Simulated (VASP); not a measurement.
# ZnSe (R3m) in VASP: a series of runs, part 2 of 2

VASP 6.6.1. Earlier steps stand in the parts before.

## (3) Single point, LDA

INCAR

```
PREC = Accurate
ENCUT = 500
EDIFF = 1E-6
ISMEAR = 0
SIGMA = 0.02
LREAL = F
LASPH = T
NELM = 120
ALGO = Normal
ISIF = 2
LWAVE = F
LCHARG = F
GGA = CA
NBANDS = 16
GGA_COMPAT = F
```

KPOINTS

```
regular mesh
0
Gamma
  6 6 6
```

POSCAR

```
ZnSe
1.0
    0.0566760000      2.8621380000      2.8621380000
    2.8621380000      0.0566760000      2.8621380000
    2.8621380000      2.8621380000      0.0566760000
Zn Se
1 1
Direct
    0.0000000000      0.0000000000      0.0000000000
    0.2500000000      0.2500000000      0.2500000000
```

Potentials or basis: VASP PAW LDA potentials, release 64 (Zn, Se).

Run with:

```
cat potpaw_LDA.64/Zn/POTCAR potpaw_LDA.64/Se/POTCAR > POTCAR
mpirun -np 1 vasp_std > vasp.out
```

OUTCAR:

```text
PREC = Accurate
   ENCUT = 500
   EDIFF = 1E-6
   ISMEAR = 0
   LREAL = F
   LASPH = T
   NELM = 120
   ISIF = 2
   GGA = CA

 ion  position               nearest neighbor table
   1  0.000  0.000  0.000-   2 2.44   2 2.44   2 2.44   2 2.50
   2  0.250  0.250  0.250-   1 2.44   1 2.44   1 2.44   1 2.50

  LATTYP: Found a trigonal (rhomboedric) cell.
 ALAT       =     4.0480711495
 COS(alpha) =     0.5197000882

  Lattice vectors:

 A1 = (   0.0566760000,   2.8621380000,   2.8621380000)
 A2 = (   2.8621380000,   0.0566760000,   2.8621380000)
 A3 = (   2.8621380000,   2.8621380000,   0.0566760000)

Analysis of symmetry for initial positions (statically):
=====================================================================
 Subroutine PRICEL returns:
 Original cell was already a primitive cell.

 Routine SETGRP: Setting up the symmetry group for a
 trigonal (rhombohedral) supercell.

 Subroutine GETGRP returns: Found  6 space group operations
 (whereof  6 operations were pure point group operations)
 out of a pool of 12 trial point group operations.

The static configuration has the point symmetry C_3v.

Analysis of symmetry for dynamics (positions and initial velocities):
=====================================================================
 Subroutine PRICEL returns:
 Original cell was already a primitive cell.

 Routine SETGRP: Setting up the symmetry group for a
 trigonal (rhombohedral) supercell.

 Subroutine GETGRP returns: Found  6 space group operations
 (whereof  6 operations were pure point group operations)
 out of a pool of 12 trial point group operations.

The dynamic configuration has the point symmetry C_3v.

 Subroutine INISYM returns: Found  6 space group operations
 (whereof  6 operations are pure point group operations),
 and found     1 'primitive' translations

[... 113 lines left out ...]
     AMIX     =   0.40;   BMIX     =  1.00
     AMIX_MAG =   1.60;   BMIX_MAG =  1.00
  volume/ion in A,a.u.               =      22.75       153.52
  Fermi-wavevector in a.u.,A,eV,Ry     =   1.201793  2.271059 19.650977  1.444306
  Thomas-Fermi vector in A             =   2.337592
   LORBIT       =      0    0 simple, 1 ext, 2 COOP (PROOUT), +10 PAW based schemes
   GGA     = CA    functional components
   LHFCALC =     F    Hartree Fock is set to
   AEXX    =    0.0000 exact exchange contribution
   IVDW    =     0    specifies the selected vdW correction
   LEPSILON=     F    determine dielectric tensor
   LRPA    =     F    only Hartree local field effects (RPA)
 non-spin polarized calculation
 Gauss-broadening in eV      SIGMA  =   0.02
  energy-cutoff  :      500.00
  volume of cell :       45.50
 maximum number of plane-waves:      1177
 NGX is ok and might be reduce to    30
   NGX = 15   NGY = 15   NGZ = 15

 number of electron      18.0000004 magnetization

 Free energy of the ion-electron system (eV)
  ---------------------------------------------------
  ext. energy  EPLUGINS =         0.00000000
  ---------------------------------------------------
  free energy    TOTEN  =        -7.33556791 eV

  energy without entropy =       -7.33556791  energy(sigma->0) =       -7.33556791

 E-fermi :   1.6386     XC(G=0):  -9.6989

 val. band max:        1.5522042394   @ k =   0.0000   0.0000   0.0000
 cond. band min:       2.5773266816   @ k =   0.0000   0.0000   0.0000
 fundamental gap:      1.0251224422
 Fermi energy:         1.6385781919

 k-point     1 :       0.0000    0.0000    0.0000
  band No.  band energies     occupation
      1     -11.7795      2.00000
      2      -5.1760      2.00000
      3      -5.1760      2.00000
      4      -5.1580      2.00000
      5      -4.8105      2.00000
      6      -4.8105      2.00000
[... 433 lines left out ...]
      3      -4.9614      2.00000
      4      -4.8862      2.00000
      5      -4.7963      2.00000
      6      -4.5366      2.00000
[... 8 lines left out ...]
     15      15.1417      0.00000
     16      15.5597      0.00000

 [... further k-points ...]

------------------------ aborting loop because EDIFF is reached ----------------------------------------

  FORCE on cell =-STRESS in cart. coord.  units (eV):
  Direction    XX          YY          ZZ          XY          YZ          ZX
  --------------------------------------------------------------------------------------
  -------------------------------------------------------------------------------------
  Total       -0.8418023     -0.8418023     -0.8418023     -0.2976098     -0.2976098     -0.2976098
  in kB      -29.6423452    -29.6423452    -29.6423452    -10.4797200    -10.4797200    -10.4797200
  external PRESSURE =     -29.6423452 kB  Pullay stress =       0.0000000 kB

 VOLUME and BASIS-vectors are now :
 -----------------------------------------------------------------------------
  energy-cutoff  :      500.00
  volume of cell :       45.50
      direct lattice vectors                 reciprocal lattice vectors
     0.056676000  2.862138000  2.862138000    -0.179971057  0.176476473  0.176476473
     2.862138000  0.056676000  2.862138000     0.176476473 -0.179971057  0.176476473
     2.862138000  2.862138000  0.056676000     0.176476473  0.176476473 -0.179971057

 POSITION                                       TOTAL-FORCE (eV/Angst)
 -----------------------------------------------------------------------------------
      0.00000      0.00000      0.00000         0.078254      0.078254      0.078254
      1.44524      1.44524      1.44524        -0.078254     -0.078254     -0.078254
 -----------------------------------------------------------------------------------
    total drift:                                0.000000      0.000000      0.000000

  FREE ENERGIE OF THE ION-ELECTRON SYSTEM (eV)
  ---------------------------------------------------
  free  energy   TOTEN  =        -7.3355679088 eV

  energy  without entropy=       -7.3355679088  energy(sigma->0) =       -7.33556791
```

stdout:

```text
POSCAR found type information on POSCAR ZnSe
 POSCAR found :  2 types and       2 ions
 scaLAPACK will be used
 LDA part: xc-table for (Slater(with rela. corr.)+CA(PZ))
 , standard interpolation
 POSCAR, INCAR and KPOINTS ok, starting setup
 FFT: planning ... GRIDC
 FFT: planning ... GRID_SOFT
 FFT: planning ... GRID
 WAVECAR not read
 entering main loop
```

It took 20 s on 1 thread of AMD EPYC 7R43 (Zen 3), shared host; peak memory 0.12 GiB.

Results:

```
Free energy            : -7.3356 eV
Pressure               : -3.0 GPa
Largest force          : 0.136 eV/Å
Band gap on the k mesh : 1.03 eV
```

Forces on the atoms (eV/Å):
```
Zn   0.078  0.078  0.078
Se  -0.078 -0.078 -0.078
```

Levels at points of the mesh, in eV from the valence-band top:
```csv
k point,band 7,band 8,band 9,band 10,band 11,band 12
"(0.00, 0.00, 0.00)",-0.12,0.00,0.00,1.03,5.41,5.80
"(0.50, 0.00, 0.00)",-5.34,-0.96,-0.94,2.27,6.07,6.34
"(0.50, 0.50, 0.00)",-4.87,-2.33,-2.15,2.74,3.31,10.35
"(0.50, 0.50, 0.50)",-5.31,-0.80,-0.80,2.50,6.37,6.37
```
